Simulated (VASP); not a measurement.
# Sc7As (Fm-3m) in VASP: notebook, part 2 of 2

VASP 6.6.1.

### Step 4. Relaxation of cell and atoms, PBE

This run uses another cell than the first one, of 20.94 Å³/atom.

Input file INCAR:

```
SYSTEM = Sc7As
PREC = Accurate
ENCUT = 600
EDIFF = 1E-6
ISMEAR = 0
SIGMA = 0.2
LREAL = .False.
LASPH = .True.
NELM = 60
ALGO = Normal
ISIF = 3
LWAVE = .False.
LCHARG = .False.
GGA = PE
IBRION = 2
NSW = 36
EDIFFG = -0.08
```

Input file KPOINTS:

```
regular mesh
0
Gamma
  3 3 3
  0 0 0
```

Input file POSCAR:

```
Sc7As
1.0
    0.0000000000      4.3750000000      4.3750000000
    4.3750000000      0.0000000000      4.3750000000
    4.3750000000      4.3750000000      0.0000000000
Sc As
7 1
Direct
    0.5000000000      0.5000000000      0.5000000000
    0.5000000000      0.0000000000      0.0000000000
    0.0000000000      0.5000000000      0.0000000000
    0.0000000000      0.0000000000      0.5000000000
    0.0000000000      0.5000000000      0.5000000000
    0.5000000000      0.5000000000      0.0000000000
    0.5000000000      0.0000000000      0.5000000000
    0.0000000000      0.0000000000      0.0000000000
```

Potentials or basis: VASP PAW PBE potentials, release 64 (Sc_sv, As).

Command:

```
$ cat potpaw_PBE.64/Sc_sv/POTCAR potpaw_PBE.64/As/POTCAR > POTCAR
$ mpirun -np 1 vasp_std > vasp.out
```

OUTCAR:

```text
SYSTEM = Sc7As
   PREC = Accurate
   ENCUT = 600
   EDIFF = 1E-6
   ISMEAR = 0
   LREAL = .False.
   LASPH = .True.
   NELM = 60
   ISIF = 3
   GGA = PE
   IBRION = 2
   NSW = 36
   EDIFFG = -0.08

 ion  position               nearest neighbor table
   1  0.500  0.500  0.500-   5 3.09   6 3.09   7 3.09   2 3.09   3 3.09   6 3.09   2 3.09   4 3.09
                             7 3.09   3 3.09   4 3.09   5 3.09
   2  0.500  0.000  0.000-   6 3.09   7 3.09   8 3.09   1 3.09   4 3.09   7 3.09   1 3.09   3 3.09
                             6 3.09   3 3.09   4 3.09   8 3.09
   3  0.000  0.500  0.000-   5 3.09   6 3.09   8 3.09   1 3.09   4 3.09   5 3.09   2 3.09   4 3.09
                             8 3.09   1 3.09   2 3.09   6 3.09
   4  0.000  0.000  0.500-   5 3.09   7 3.09   8 3.09   2 3.09   3 3.09   8 3.09   1 3.09   3 3.09
                             5 3.09   1 3.09   2 3.09   7 3.09
   5  0.000  0.500  0.500-   1 3.09   3 3.09   4 3.09   3 3.09   6 3.09   8 3.09   4 3.09   7 3.09
                             8 3.09   1 3.09   6 3.09   7 3.09
   6  0.500  0.500  0.000-   1 3.09   2 3.09   3 3.09   1 3.09   5 3.09   7 3.09   2 3.09   7 3.09
                             8 3.09   3 3.09   5 3.09   8 3.09
   7  0.500  0.000  0.500-   1 3.09   2 3.09   4 3.09   2 3.09   6 3.09   8 3.09   1 3.09   5 3.09
[... 190 lines left out ...]
  external PRESSURE =      51.7682839 kB  Pullay stress =       0.0000000 kB
[... 71 lines left out ...]
--------------------------------------- Ionic step        3  -------------------------------------------

 number of electron      82.0000000 magnetization

 Free energy of the ion-electron system (eV)
  ---------------------------------------------------
  ext. energy  EPLUGINS =         0.00000000
  ---------------------------------------------------
  free energy    TOTEN  =       -49.85846852 eV

  energy without entropy =      -49.63093559  energy(sigma->0) =      -49.74470205

 E-fermi :   4.4976     XC(G=0): -10.1686

 val. band max:        4.3544177840   @ k =   0.3333   0.0000   0.0000
 cond. band min:       4.5479076979   @ k =  -0.3333   0.3333   0.0000
 fundamental gap:      0.1934899139
 Fermi energy:         4.4976487709

 k-point     1 :       0.0000    0.0000    0.0000
  band No.  band energies     occupation
      1     -44.9565      2.00000
      2     -44.8951      2.00000
      3     -44.8951      2.00000
      4     -44.8951      2.00000
      5     -44.8678      2.00000
      6     -44.8678      2.00000
[... 232 lines left out ...]
  FREE ENERGIE OF THE ION-ELECTRON SYSTEM (eV)
  ---------------------------------------------------
  free  energy   TOTEN  =       -49.8584685191 eV

  energy  without entropy=      -49.6309355858  energy(sigma->0) =      -49.74470205

 reached required accuracy - stopping structural energy minimisation
```

OSZICAR:

```text
N       E                     dE             d eps       ncg     rms          rms(c)
DAV:   1     0.191508100859E+04    0.19151E+04   -0.39086E+04   400   0.203E+03
DAV:   2     0.136943950707E+03   -0.17781E+04   -0.17595E+04   544   0.847E+02
DAV:   3    -0.420570762105E+02   -0.17900E+03   -0.17454E+03   636   0.365E+02
[... 32 lines left out ...]
DAV:   6    -0.498585358934E+02    0.94594E-04   -0.31121E-04   607   0.135E-01    0.507E-02
DAV:   7    -0.498584833697E+02    0.52524E-04   -0.10715E-03   568   0.120E-01    0.191E-02
DAV:   8    -0.498584698140E+02    0.13556E-04   -0.13237E-04   527   0.605E-02    0.601E-03
DAV:   9    -0.498584690509E+02    0.76315E-06   -0.15111E-05   434   0.155E-02    0.242E-03
DAV:  10    -0.498584685191E+02    0.53181E-06   -0.59583E-07   226   0.842E-03
   3 F= -.49858469E+02 E0= -.49744702E+02  d E =-.211821E+00
```

It took 93 s on 1 thread of Intel Xeon 6975P-C (Granite Rapids), shared host; peak memory 0.37 GiB.

Results:

```
Free energy                           : -49.8585 eV
Relaxed volume                        : 22.67 Å³/atom
Relaxed cell                          : a = 6.353 Å, b = 6.353 Å, c = 6.353 Å, α = 60.00°, β = 60.00°, γ = 60.00°
Space group after relaxing (to 0.1 Å) : Fm-3m (No. 225)
Energy gained by relaxing             : 26.5 meV/atom
Ionic steps                           : 3
Pressure after relaxing               : 0.0 GPa
Band gap on the k mesh                : zero (bands 41 and 42 overlap by 0.67 eV)
```

The path:
```
step  energy change (eV)  largest force (eV/Å)  pressure (GPa)  volume (Å³)
   1              0.0000                0.0000            5.18       167.48
   2             -0.2031                0.0000           -0.91       184.42
   3             -0.2118                0.0000            0.01       181.35
```

Final structure:
```
Sc As
1.0
     0.00000    4.49255    4.49255
     4.49255    0.00000    4.49255
     4.49255    4.49255    0.00000
Sc As
7 1
Cartesian
  4.4925 4.4925 4.4925
  0.0000 2.2463 2.2463
  2.2463 0.0000 2.2463
  2.2463 2.2463 0.0000
  4.4925 2.2463 2.2463
  2.2463 2.2463 4.4925
  2.2463 4.4925 2.2463
  0.0000 0.0000 0.0000
```

Caveat: the k points lie up to 0.40 Å⁻¹ apart in the final cell, too coarse for converged energies and pressures of a metal.

### Step 5. Overview

```tsv
task	cell	k mesh	cutoff (eV)	smearing	gap on the mesh (eV)	pressure (GPa)
single point	a = 6.360 Å, angles 60.0°, 8 atoms	3 × 3 × 3	520	gaussian 0.2 eV	none	-0.2
single point	a = 6.347 Å, angles 60.0°, 8 atoms	6 × 6 × 6	520	gaussian 0.1 eV	none	0.1
relaxation of cell and atoms	relaxed from a = 6.187 Å, angles 60.0°, 8 atoms	3 × 3 × 3	600	gaussian 0.2 eV	none	0.0
```

Alike in all rows: level PBE; potentials or basis VASP PAW PBE potentials, release 64 (Sc_sv, As); no spin polarisation.

Caveats: some runs use coarse meshes.

Total energies depend on the potentials used, so only differences within one code and one set of settings carry meaning.

The gap in the log of VASP goes by the Fermi energy; the results here count the filled bands.